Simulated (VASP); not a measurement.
# W (Fm-3m) in VASP: single point with LDA

Aim: the single point of W with LDA.

Program: VASP 6.6.1. These are calculated values, not measurements. Logs are shortened: lines on timing, memory, paths and dates and some standing lists are left out, and cuts for length are marked.

## 1. The cell of the first run

It takes space group Fm-3m (No. 225, cubic). The conventional cell has a = 3.973 Å, b = 3.973 Å, c = 3.973 Å, α = 90.00°, β = 90.00°, γ = 90.00°. Within 3.7 Å of W (site symmetry m-3m) lie 12 W at 2.81 Å.

This isn't the form of W at room conditions, which is bcc.

## 2. Single point, LDA

Input file INCAR:

```
SYSTEM = W
ALGO = Normal ; EDIFF = 1E-6
ENCUT = 500 ; GGA_COMPAT = .False.
ISIF = 2 ; ISMEAR = -1
LASPH = .True. ; LCHARG = .False.
LREAL = .False. ; LWAVE = .False.
NBANDS = 13 ; NELM = 120
PREC = Accurate ; SIGMA = 0.05
```

Input file KPOINTS:

```
k-points
0
Gamma
  18 18 18
  0 0 0
```

Input file POSCAR:

```
W
1.0
    0.0000000000      1.9864163674      1.9864163674
    1.9864163674      0.0000000000      1.9864163674
    1.9864163674      1.9864163674      0.0000000000
W
1
Direct
    0.0000000000      0.0000000000      0.0000000000
```

Potentials or basis: VASP PAW LDA potentials, release 64 (W_sv).

On the command line:

```console
cat potpaw_LDA.64/W_sv/POTCAR > POTCAR
mpirun -np 1 vasp_std > vasp.out
```

OUTCAR:

```text
SYSTEM = W
   EDIFF = 1E-6
   ENCUT = 500
   ISIF = 2
   ISMEAR = -1
   LASPH = .True.
   LREAL = .False.
   NELM = 120
   PREC = Accurate

 ion  position               nearest neighbor table
   1  0.000  0.000  0.000-

  LATTYP: Found a face centered cubic cell.
 ALAT       =     3.9728327348

  Lattice vectors:

 A1 = (   0.0000000000,   1.9864163674,   1.9864163674)
 A2 = (   1.9864163674,   0.0000000000,   1.9864163674)
 A3 = (   1.9864163674,   1.9864163674,   0.0000000000)

Analysis of symmetry for initial positions (statically):
=====================================================================
 Subroutine PRICEL returns:
 Original cell was already a primitive cell.

 Routine SETGRP: Setting up the symmetry group for a
 face centered cubic supercell.

 Subroutine GETGRP returns: Found 48 space group operations
 (whereof 48 operations were pure point group operations)
 out of a pool of 48 trial point group operations.

The static configuration has the point symmetry O_h .

Analysis of symmetry for dynamics (positions and initial velocities):
=====================================================================
 Subroutine PRICEL returns:
 Original cell was already a primitive cell.

 Routine SETGRP: Setting up the symmetry group for a
 face centered cubic supercell.

 Subroutine GETGRP returns: Found 48 space group operations
 (whereof 48 operations were pure point group operations)
 out of a pool of 48 trial point group operations.

The dynamic configuration has the point symmetry O_h .

 Subroutine INISYM returns: Found 48 space group operations
 (whereof 48 operations are pure point group operations),
 and found     1 'primitive' translations

----------------------------------------------------------------------------------------

                                     Primitive cell

  volume of cell :      15.6762

  direct lattice vectors                    reciprocal lattice vectors
     0.000000000  1.986416367  1.986416367    -0.251709565  0.251709565  0.251709565
     1.986416367  0.000000000  1.986416367     0.251709565 -0.251709565  0.251709565
     1.986416367  1.986416367  0.000000000     0.251709565  0.251709565 -0.251709565

  length of vectors
     2.809216967  2.809216967  2.809216967     0.435973756  0.435973756  0.435973756

  position of ions in fractional coordinates (direct lattice)
     0.000000000  0.000000000  0.000000000

  ion indices of the primitive-cell ions
   primitive index   ion index
                 1           1

----------------------------------------------------------------------------------------

 KPOINTS: k-points

Automatic generation of k-mesh.
 Grid dimensions read from file:
 generate k-points for:   18   18   18

 Generating k-lattice:

  Cartesian coordinates                     Fractional coordinates (reciprocal lattice)
    -0.013983865  0.013983865  0.013983865     0.055555556  0.000000000  0.000000000
     0.013983865 -0.013983865  0.013983865     0.000000000  0.055555556  0.000000000
     0.013983865  0.013983865 -0.013983865     0.000000000  0.000000000  0.055555556

  Length of vectors
     0.024220764  0.024220764  0.024220764

  Shift w.r.t. Gamma in fractional coordinates (k-lattice)
     0.000000000  0.000000000  0.000000000

 Subroutine IBZKPT returns following result:
 ===========================================

 Found    195 irreducible k-points:

 Following reciprocal coordinates:
            Coordinates               Weight
  0.000000  0.000000  0.000000      1.000000
  0.055556  0.000000  0.000000      8.000000
  0.111111  0.000000  0.000000      8.000000
  0.166667  0.000000  0.000000      8.000000
  0.222222  0.000000  0.000000      8.000000
  0.277778  0.000000  0.000000      8.000000
[... 16 lines left out ...]
 -0.277778  0.055556  0.000000     24.000000
 -0.222222  0.055556  0.000000     24.000000
 [... further k-points ...]
   k-points           NKPTS =    195   k-points in BZ     NKDIM =    195   number of bands    NBANDS=     13
   number of dos      NEDOS =    301   number of ions     NIONS =      1
   total plane-waves  NPLWV =   8000
   dimension x,y,z NGX =    20 NGY =   20 NGZ =   20
   dimension x,y,z NGXF=    40 NGYF=   40 NGZF=   40
   ions per type =               1
   NGX,Y,Z   is equivalent  to a cutoff of  11.84, 11.84, 11.84 a.u.
   NGXF,Y,Z  is equivalent  to a cutoff of  23.67, 23.67, 23.67 a.u.
 SYSTEM =  W
   PREC   = accura    normal or accurate (medium, high low for compatibility)
   ISTART =      0    job   : 0-new  1-cont  2-samecut
   ICHARG =      2    charge: 1-file 2-atom 10-const
   ISPIN  =      1    spin polarized calculation?
   LNONCOLLINEAR =      F non collinear calculations
   LSORBIT =      F    spin-orbit coupling
   LASPH  =      T    aspherical Exc in radial PAW
   ENCUT  =  500.0 eV  36.75 Ry    6.06 a.u.   5.12  5.12  5.12*2*pi/ulx,y,z
   NELM   =    120;   NELMIN=  2; NELMDL= -5     # of ELM steps
   EDIFF  = 0.1E-05   stopping-criterion for ELM
   LREAL  =      F    real-space projection
[... 7 lines left out ...]
   TEBEG  =    0.0;   TEEND  =   0.0 temperature during run
   PSTRESS=    0.0 pullay stress
   NELECT =      14.0000    total number of electrons
   NUPDOWN=      -1.0000    fix difference up-down
   EMIN   =  10.00;   EMAX   =-10.00  energy-range for DOS
   EFERMI =   0.00;   METHOD = LEGACY
   ISMEAR =    -1;   SIGMA  =   0.05  broadening in eV -4-tet -1-fermi 0-gaus
   EFERMI_NEDOS =   21; number of points for ismear=-14 and -15
   IALGO  =     38    algorithm
   IMIX   =      4    mixing-type and parameters
     AMIX     =   0.40;   BMIX     =  1.00
     AMIX_MAG =   1.60;   BMIX_MAG =  1.00
  volume/ion in A,a.u.               =      15.68       105.79
  Fermi-wavevector in a.u.,A,eV,Ry     =   1.576536  2.979221 33.816815  2.485466
  Thomas-Fermi vector in A             =   2.677354
   LORBIT       =      0    0 simple, 1 ext, 2 COOP (PROOUT), +10 PAW based schemes
   GGA     = CA    functional components
   LHFCALC =     F    Hartree Fock is set to
   AEXX    =    0.0000 exact exchange contribution
   IVDW    =     0    specifies the selected vdW correction
   LEPSILON=     F    determine dielectric tensor
   LRPA    =     F    only Hartree local field effects (RPA)
 non-spin polarized calculation
  energy-cutoff  :      500.00
  volume of cell :       15.68
 maximum number of plane-waves:       411
   NGX = 11   NGY = 11   NGZ = 11

 number of electron      13.9999996 magnetization

 Free energy of the ion-electron system (eV)
  ---------------------------------------------------
  ext. energy  EPLUGINS =         0.00000000
  ---------------------------------------------------
  free energy    TOTEN  =       -13.61661707 eV

  energy without entropy =      -13.60710306  energy(sigma->0) =      -13.61186006

 E-fermi :  10.9817     XC(G=0): -13.8805

 val. band max:       10.9727211205   @ k =  -0.3333   0.1667   0.0556
 cond. band min:      10.9998579762   @ k =   0.2222   0.1111   0.0000
 fundamental gap:      0.0271368558
 Fermi energy:        10.9817477511

 k-point     1 :       0.0000    0.0000    0.0000
  band No.  band energies     occupation
      1     -62.1415      2.00000
      2     -25.9532      2.00000
      3     -25.9532      2.00000
      4     -25.9532      2.00000
      5       1.8661      2.00000
      6      10.3571      1.99999
      7      10.3571      1.99999
      8      10.3571      1.99999
      9      13.6570      0.00000
     10      13.6570      0.00000
     11      23.9281      0.00000
     12      29.3078      0.00000
     13      29.3078      0.00000

 k-point     2 :       0.0556    0.0000    0.0000
  band No.  band energies     occupation
      1     -62.1374      2.00000
      2     -25.9976      2.00000
      3     -25.9588      2.00000
      4     -25.9588      2.00000
      5       2.0108      2.00000
      6      10.2453      2.00000
      7      10.4252      1.99997
      8      10.4252      1.99997
      9      13.5921      0.00000
     10      13.5921      0.00000
     11      24.2192      0.00000
     12      28.6938      0.00000
     13      29.5794      0.00000

 k-point     3 :       0.1111    0.0000    0.0000
  band No.  band energies     occupation
      1     -62.1257      2.00000
      2     -26.1241      2.00000
      3     -25.9748      2.00000
      4     -25.9748      2.00000
      5       2.4275      2.00000
      6       9.9595      2.00000
      7      10.6026      1.99898
      8      10.6026      1.99898
      9      13.4459      0.00000
     10      13.4459      0.00000
     11      24.9973      0.00000
     12      27.5375      0.00000
     13      30.3661      0.00000
[... 305 lines left out ...]
 k-point    23 :      -0.2778    0.0556    0.0000
  band No.  band energies     occupation
      1     -62.0525      2.00000
      2     -26.8503      2.00000
      3     -26.1180      2.00000
      4     -26.0569      2.00000
      5       4.7958      2.00000
      6       9.4458      2.00000
      7      10.5745      1.99942
      8      10.7455      1.98241
      9      13.7478      0.00000
     10      14.9058      0.00000
     11      23.8099      0.00000
     12      28.2536      0.00000
     13      33.0856      0.00000

 k-point    24 :      -0.2222    0.0556    0.0000
  band No.  band energies     occupation
      1     -62.0754      2.00000
      2     -26.6248      2.00000
      3     -26.0856      2.00000
      4     -26.0247      2.00000
      5       4.1689      2.00000
      6       9.2623      2.00000
      7      10.7881      1.95922
      8      10.9385      1.40719
      9      13.1381      0.00000
     10      14.2444      0.00000
     11      24.6844      0.00000
     12      28.3696      0.00000
     13      32.6546      0.00000

 [... further k-points ...]

------------------------ aborting loop because EDIFF is reached ----------------------------------------

  FORCE on cell =-STRESS in cart. coord.  units (eV):
  Direction    XX          YY          ZZ          XY          YZ          ZX
  --------------------------------------------------------------------------------------
  -------------------------------------------------------------------------------------
  Total        0.1794355      0.1794355      0.1794355      0.0000000      0.0000000     -0.0000000
  in kB       18.3391064     18.3391064     18.3391064      0.0000000      0.0000000     -0.0000000
  external PRESSURE =      18.3391064 kB  Pullay stress =       0.0000000 kB

 VOLUME and BASIS-vectors are now :
 -----------------------------------------------------------------------------
  energy-cutoff  :      500.00
  volume of cell :       15.68
      direct lattice vectors                 reciprocal lattice vectors
     0.000000000  1.986416367  1.986416367    -0.251709565  0.251709565  0.251709565
     1.986416367  0.000000000  1.986416367     0.251709565 -0.251709565  0.251709565
     1.986416367  1.986416367  0.000000000     0.251709565  0.251709565 -0.251709565

 POSITION                                       TOTAL-FORCE (eV/Angst)
 -----------------------------------------------------------------------------------
      0.00000      0.00000      0.00000         0.000000      0.000000      0.000000
 -----------------------------------------------------------------------------------
    total drift:                                0.000000      0.000000      0.000000

  FREE ENERGIE OF THE ION-ELECTRON SYSTEM (eV)
  ---------------------------------------------------
  free  energy   TOTEN  =       -13.6166170720 eV

  energy  without entropy=      -13.6071030554  energy(sigma->0) =      -13.61186006
```

It took 48 s on 1 thread of Intel Xeon 8481C, shared host; peak memory 0.15 GiB.

Results:

| Item | Value |
| --- | --- |
| Free energy | -13.6166 eV |
| Pressure | 1.8 GPa |
| Band gap on the k mesh | zero (bands 7 and 8 overlap by 4.11 eV) |

Caveat: spin-orbit coupling is left out, which moves the levels of the heavy elements.

The gap in the log of VASP goes by the Fermi energy; the results here count the filled bands.